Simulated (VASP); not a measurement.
# SiO2 (P4_12_12) in VASP: relaxation of cell and atoms with r2SCAN

Aim: the relaxation of cell and atoms of SiO2 with r2SCAN.

Everything below comes from runs of VASP 6.6.1. Logs are shortened: lines on timing, memory, paths and dates and some standing lists are left out, and cuts for length are marked.

### 1 The cell of the first run

Symmetry: P4_12_12, No. 92, tetragonal system. The conventional cell has a = 5.084 Å, b = 5.084 Å, c = 7.101 Å, α = 90.00°, β = 90.00°, γ = 90.00°. Si (site symmetry 2) has 4 O at 1.62 to 1.63 Å within 2.2 Å. Within 2.2 Å of O (site symmetry 1) lie 2 Si at 1.62 to 1.63 Å.

### 2 Relaxation of cell and atoms, r2SCAN

POSCAR

```
SiO2
1.0
    5.0836992466      0.0000000000      0.0000000000
    0.0000000000      5.0836992466      0.0000000000
    0.0000000000      0.0000000000      7.1008772140
Si O
4 8
Direct
    0.2938575728      0.2938575728      0.0000000000
    0.2061424272      0.7938575728      0.2500000000
    0.7061424272      0.7061424272      0.5000000000
    0.7938575728      0.2061424272      0.7500000000
    0.2411801029      0.0934526340      0.1742257547
    0.4065473660      0.7411801029      0.4242257547
    0.7588198971      0.9065473660      0.6742257547
    0.5934526340      0.2588198971      0.9242257547
    0.7411801029      0.4065473660      0.5757742453
    0.9065473660      0.7588198971      0.3257742453
    0.2588198971      0.5934526340      0.0757742453
    0.0934526340      0.2411801029      0.8257742453
```

INCAR.step1

```
SYSTEM = SiO2
  ALGO = Normal
  EDIFF = 1E-4
  ENCUT = 600
  GGA = PE
  ISMEAR = -1
  LASPH = .TRUE.
  LCHARG = .FALSE.
  LREAL = .FALSE.
  LWAVE = .TRUE.
  NELM = 80
  PREC = Accurate
  SIGMA = 0.02
```

INCAR.step2

```
SYSTEM = SiO2
  ALGO = Normal
  EDIFF = 1E-6
  EDIFFG = -0.005
  ENCUT = 600
  IBRION = 2
  ISIF = 3
  ISMEAR = -1
  ISTART = 1
  LASPH = .TRUE.
  LCHARG = .FALSE.
  LMIXTAU = .TRUE.
  LREAL = .FALSE.
  LWAVE = .FALSE.
  METAGGA = R2SCAN
  NELM = 80
  NSW = 80
  PREC = Accurate
  SIGMA = 0.02
```

KPOINTS

```
k-points
0
G
  4 4 4
  0 0 0
```

Potentials or basis: VASP PAW PBE potentials, release 64 (Si, O).

Command:

```
$ cat potpaw_PBE.64/Si/POTCAR potpaw_PBE.64/O/POTCAR > POTCAR
$ cp INCAR.step1 INCAR
$ mpirun -np 1 vasp_std > vasp.out
$ cp INCAR.step2 INCAR
$ mpirun -np 1 vasp_std > vasp.out
```

OUTCAR:

```text
SYSTEM = SiO2
   EDIFF = 1E-6
   EDIFFG = -0.005
   ENCUT = 600
   IBRION = 2
   ISIF = 3
   ISMEAR = -1
   ISTART = 1
   LASPH = .TRUE.
   LREAL = .FALSE.
   METAGGA = R2SCAN
   NELM = 80
   NSW = 80
   PREC = Accurate

 ion  position               nearest neighbor table
   1  0.294  0.294  0.000-   5 1.62  12 1.62  11 1.63   8 1.63   2 3.13   4 3.13   2 3.13   4 3.13

   2  0.206  0.794  0.250-   6 1.62  11 1.62  10 1.63   5 1.63   1 3.13   3 3.13   1 3.13   3 3.13

   3  0.706  0.706  0.500-   7 1.62  10 1.62   9 1.63   6 1.63   2 3.13   4 3.13   4 3.13   2 3.13

   4  0.794  0.206  0.750-   8 1.62   9 1.62   7 1.63  12 1.63   1 3.13   3 3.13   3 3.13   1 3.13

   5  0.241  0.093  0.174-   1 1.62   2 1.63
   6  0.407  0.741  0.424-   2 1.62   3 1.63
   7  0.759  0.907  0.674-   3 1.62   4 1.63
   8  0.593  0.259  0.924-   4 1.62   1 1.63
   9  0.741  0.407  0.576-   4 1.62   3 1.63
  10  0.907  0.759  0.326-   3 1.62   2 1.63
  11  0.259  0.593  0.076-   2 1.62   1 1.63
  12  0.093  0.241  0.826-   1 1.62   4 1.63

  LATTYP: Found a simple tetragonal cell.
 ALAT       =     5.0836992466
 C/A-ratio  =     1.3967933329

  Lattice vectors:

 A1 = (   5.0836992466,   0.0000000000,   0.0000000000)
 A2 = (   0.0000000000,   5.0836992466,   0.0000000000)
 A3 = (   0.0000000000,   0.0000000000,   7.1008772140)

Analysis of symmetry for initial positions (statically):
=====================================================================
 Subroutine PRICEL returns:
 Original cell was already a primitive cell.

 Routine SETGRP: Setting up the symmetry group for a
 simple tetragonal supercell.

 Subroutine GETGRP returns: Found  8 space group operations
 (whereof  2 operations were pure point group operations)
 out of a pool of 16 trial point group operations.

The static configuration has the point symmetry C_2 .
 The point group associated with its full space group is D_4 .

Analysis of symmetry for dynamics (positions and initial velocities):
=====================================================================
 Subroutine PRICEL returns:
 Original cell was already a primitive cell.

 Routine SETGRP: Setting up the symmetry group for a
 simple tetragonal supercell.

 Subroutine GETGRP returns: Found  8 space group operations
 (whereof  2 operations were pure point group operations)
 out of a pool of 16 trial point group operations.

The dynamic configuration has the point symmetry C_2 .
 The point group associated with its full space group is D_4 .

 Subroutine INISYM returns: Found  8 space group operations
 (whereof  2 operations are pure point group operations),
 and found     1 'primitive' translations

[... 123 lines left out ...]
   EFERMI_NEDOS =   21; number of points for ismear=-14 and -15
   IALGO  =     38    algorithm
   IMIX   =      4    mixing-type and parameters
     AMIX     =   0.40;   BMIX     =  1.00
     AMIX_MAG =   1.60;   BMIX_MAG =  1.00
  volume/ion in A,a.u.               =      15.29       103.20
  Fermi-wavevector in a.u.,A,eV,Ry     =   1.152332  2.177592 18.066752  1.327869
  Thomas-Fermi vector in A             =   2.288984
   LORBIT       =      0    0 simple, 1 ext, 2 COOP (PROOUT), +10 PAW based schemes
   METAGGA = R2SCAN    functional components
   LHFCALC =     F    Hartree Fock is set to
   AEXX    =    0.0000 exact exchange contribution
   IVDW    =     0    specifies the selected vdW correction
   LEPSILON=     F    determine dielectric tensor
   LRPA    =     F    only Hartree local field effects (RPA)
 conjugate gradient relaxation of ions
 non-spin polarized calculation
  energy-cutoff  :      600.00
  volume of cell :      183.52
 maximum number of plane-waves:      6184
 NGX is ok and might be reduce to    42

--------------------------------------- Ionic step        1  -------------------------------------------

 number of electron      64.0000011 magnetization

 Free energy of the ion-electron system (eV)
  ---------------------------------------------------
  ext. energy  EPLUGINS =         0.00000000
  ---------------------------------------------------
  free energy    TOTEN  =      -119.14195886 eV

  energy without entropy =     -119.14195886  energy(sigma->0) =     -119.14195886

------------------------ aborting loop because EDIFF is reached ----------------------------------------

  FORCE on cell =-STRESS in cart. coord.  units (eV):
  Direction    XX          YY          ZZ          XY          YZ          ZX
  --------------------------------------------------------------------------------------
  -------------------------------------------------------------------------------------
  Total       -4.9619227     -4.9619227     -5.2513504      0.0000000      0.0000000      0.0000000
  in kB      -43.3200424    -43.3200424    -45.8468894      0.0000000      0.0000000      0.0000000
  external PRESSURE =     -44.1623247 kB  Pullay stress =       0.0000000 kB
[... 119 lines left out ...]
  FREE ENERGIE OF THE ION-ELECTRON SYSTEM (eV)
  ---------------------------------------------------
  free  energy   TOTEN  =      -119.2110158977 eV

  energy  without entropy=     -119.2110158977  energy(sigma->0) =     -119.21101590

 E-fermi :  -0.0198     XC(G=0):  -8.7782

 val. band max:       -0.4129886135   @ k =   0.0000   0.0000   0.0000
 cond. band min:       5.9209776525   @ k =   0.0000   0.0000   0.0000
 fundamental gap:      6.3339662661
 Fermi energy:        -0.0198458829

 k-point     1 :       0.0000    0.0000    0.0000
  band No.  band energies     occupation
      1     -20.8767      2.00000
      2     -19.9788      2.00000
      3     -19.9788      2.00000
      4     -18.8393      2.00000
      5     -18.8026      2.00000
      6     -18.7971      2.00000
[... 745 lines left out ...]
     38      10.2326      0.00000
     39      10.2326      0.00000

[... ionic steps 4 to 49 ...]

--------------------------------------- Ionic step       50  -------------------------------------------

 number of electron      63.9999987 magnetization

------------------------ aborting loop because EDIFF is reached ----------------------------------------
[... 87 lines left out ...]
--------------------------------------- Ionic step       52  -------------------------------------------

 number of electron      63.9999987 magnetization

 Free energy of the ion-electron system (eV)
  ---------------------------------------------------
  ext. energy  EPLUGINS =         0.00000000
  ---------------------------------------------------
  free energy    TOTEN  =      -119.23216009 eV

  energy without entropy =     -119.23216009  energy(sigma->0) =     -119.23216009

 E-fermi :   0.2881     XC(G=0):  -8.9741

 val. band max:       -0.2175539824   @ k =   0.0000   0.0000   0.0000
 cond. band min:       6.1596594874   @ k =   0.0000   0.0000   0.0000
 fundamental gap:      6.3772134698
 Fermi energy:         0.2881133809

 k-point     1 :       0.0000    0.0000    0.0000
  band No.  band energies     occupation
      1     -20.6712      2.00000
      2     -19.7635      2.00000
      3     -19.7635      2.00000
      4     -18.6305      2.00000
      5     -18.5814      2.00000
      6     -18.5730      2.00000
[... 784 lines left out ...]
  FREE ENERGIE OF THE ION-ELECTRON SYSTEM (eV)
  ---------------------------------------------------
  free  energy   TOTEN  =      -119.2321600921 eV

  energy  without entropy=     -119.2321600921  energy(sigma->0) =     -119.23216009

 reached required accuracy - stopping structural energy minimisation
```

OUTCAR.step1:

```text
SYSTEM = SiO2
   EDIFF = 1E-4
   ENCUT = 600
   GGA = PE
   ISMEAR = -1
   LASPH = .TRUE.
   LREAL = .FALSE.
   NELM = 80
[... 1012 lines left out ...]
      4.60861      3.85761      2.31328         0.002506     -0.002057      0.012721
      1.31576      3.01693      0.53806        -0.002057     -0.002506      0.012721
      0.47509      1.22609      5.86372        -0.002506      0.002057      0.012721
 -----------------------------------------------------------------------------------
    total drift:                               -0.000000      0.000000     -0.000000

  FREE ENERGIE OF THE ION-ELECTRON SYSTEM (eV)
  ---------------------------------------------------
  free  energy   TOTEN  =       -94.9829200627 eV

  energy  without entropy=      -94.9829200627  energy(sigma->0) =      -94.98292006
```

OSZICAR.step1:

```text
N       E                     dE             d eps       ncg     rms          rms(c)
DAV:   1     0.489578220763E+03    0.48958E+03   -0.35191E+04  1404   0.165E+03
DAV:   2    -0.666066722945E+02   -0.55618E+03   -0.54177E+03  1814   0.360E+02
DAV:   3    -0.107195623720E+03   -0.40589E+02   -0.40444E+02  1649   0.107E+02
DAV:   4    -0.107848972017E+03   -0.65335E+00   -0.65212E+00  1672   0.146E+01
DAV:   5    -0.107863799975E+03   -0.14828E-01   -0.14823E-01  1628   0.211E+00    0.288E+01
DAV:   6    -0.949623431640E+02    0.12901E+02   -0.58356E+01  1621   0.366E+01    0.133E+01
DAV:   7    -0.949810241578E+02   -0.18681E-01   -0.15119E+00  1771   0.557E+00    0.506E+00
DAV:   8    -0.949696874418E+02    0.11337E-01   -0.75411E-02  1649   0.189E+00    0.189E+00
DAV:   9    -0.949803785453E+02   -0.10691E-01   -0.37855E-02  1642   0.131E+00    0.388E-01
DAV:  10    -0.949830841849E+02   -0.27056E-02   -0.57578E-03  1614   0.393E-01    0.130E-01
DAV:  11    -0.949829083624E+02    0.17582E-03   -0.18589E-03  1656   0.227E-01    0.186E-02
DAV:  12    -0.949829200627E+02   -0.11700E-04   -0.37807E-05  1052   0.369E-02
   1 F= -.94982920E+02 E0= -.94982920E+02  d E =-.313727E-12
```

Wall time 2.6 h (1 thread of Intel Xeon 6975P-C (Granite Rapids), shared host); peak memory 0.41 GiB.

What came out:

```
Free energy                           : -119.2322 eV
Relaxed volume                        : 14.10 Å³/atom
Relaxed cell                          : a = 4.961 Å, b = 4.961 Å, c = 6.872 Å, α = 90.00°, β = 90.00°, γ = 90.00°
Space group after relaxing (to 0.1 Å) : P4_12_12 (No. 92)
Energy gained by relaxing             : 7.5 meV/atom
Ionic steps                           : 52
Pressure after relaxing               : 0.0 GPa
Largest force after relaxing          : 0.005 eV/Å
Band gap on the k mesh                : 6.38 eV
```

Forces on the atoms (eV/Å):
```
Si   0.002  0.002  0.000
Si  -0.002  0.002  0.000
Si  -0.002 -0.002  0.000
Si   0.002 -0.002  0.000
O    0.002 -0.004  0.000
O    0.004  0.002  0.000
O   -0.002  0.004  0.000
O   -0.004 -0.002  0.000
O    0.002  0.004  0.000
O    0.004 -0.002  0.000
O   -0.002 -0.004  0.000
O   -0.004  0.002  0.000
```

Step by step:
```csv
step,energy change (eV),largest force (eV/Å),pressure (GPa),volume (Å³)
1,0.0000,0.2569,-4.42,183.52
3,-0.0691,0.0543,-0.07,179.02
5,-0.0696,0.0583,0.01,178.85
7,-0.0698,0.0832,0.00,178.79
9,-0.0710,0.0564,-0.06,178.66
11,-0.0709,0.1176,-0.30,178.13
13,-0.0724,0.0570,-0.14,178.21
15,-0.0752,0.0942,0.07,177.17
17,-0.0770,0.3261,0.81,173.06
19,-0.0782,0.2394,0.56,174.44
21,-0.0804,0.2092,0.52,173.85
23,-0.0855,0.0948,0.26,171.49
25,-0.0858,0.1174,0.19,170.79
27,-0.0880,0.1175,-0.27,170.35
29,-0.0889,0.0825,-0.28,170.04
31,-0.0897,0.0513,-0.18,169.42
33,-0.0900,0.0172,-0.01,169.16
35,-0.0900,0.0091,0.01,169.14
37,-0.0901,0.0140,0.06,169.07
39,-0.0901,0.0097,0.03,169.07
41,-0.0901,0.0164,-0.05,169.15
43,-0.0902,0.0104,-0.01,169.12
45,-0.0902,0.0078,0.01,169.12
47,-0.0902,0.0075,0.00,169.12
49,-0.0902,0.0081,0.01,169.12
51,-0.0902,0.0066,0.01,169.14
52,-0.0902,0.0046,0.01,169.15
```

Final structure:
```
Si O
1.0
     4.96135    0.00000    0.00000
     0.00000    4.96135    0.00000
     0.00000    0.00000    6.87192
Si O
4 8
Direct
  0.30512 0.30512 0.00000
  0.19488 0.80512 0.25000
  0.69488 0.69488 0.50000
  0.80512 0.19488 0.75000
  0.23717 0.11392 0.18356
  0.38608 0.73717 0.43356
  0.76283 0.88608 0.68356
  0.61392 0.26283 0.93356
  0.73717 0.38608 0.56644
  0.88608 0.76283 0.31644
  0.26283 0.61392 0.06644
  0.11392 0.23717 0.81644
```

Levels at points of the mesh, in eV from the valence-band top:
```tsv
k point	band 29	band 30	band 31	band 32	band 33	band 34	band 35	band 36
(0.00, 0.00, 0.00)	-0.70	-0.33	-0.33	0.00	6.38	9.65	9.65	10.20
(0.50, 0.00, 0.00)	-0.65	-0.65	-0.50	-0.50	8.51	8.51	10.05	10.05
(0.50, 0.50, 0.00)	-0.60	-0.60	-0.53	-0.53	9.48	9.48	9.66	9.66
(0.00, 0.00, 0.50)	-0.56	-0.56	-0.39	-0.39	7.68	7.68	10.30	10.30
(0.50, 0.00, 0.50)	-0.93	-0.93	-0.19	-0.19	8.95	8.95	9.69	9.69
(0.50, 0.50, 0.50)	-0.60	-0.60	-0.60	-0.60	10.01	10.01	10.01	10.01
```

Caveat: the PAW data sets were made with another functional, which shifts forces and pressure a little.
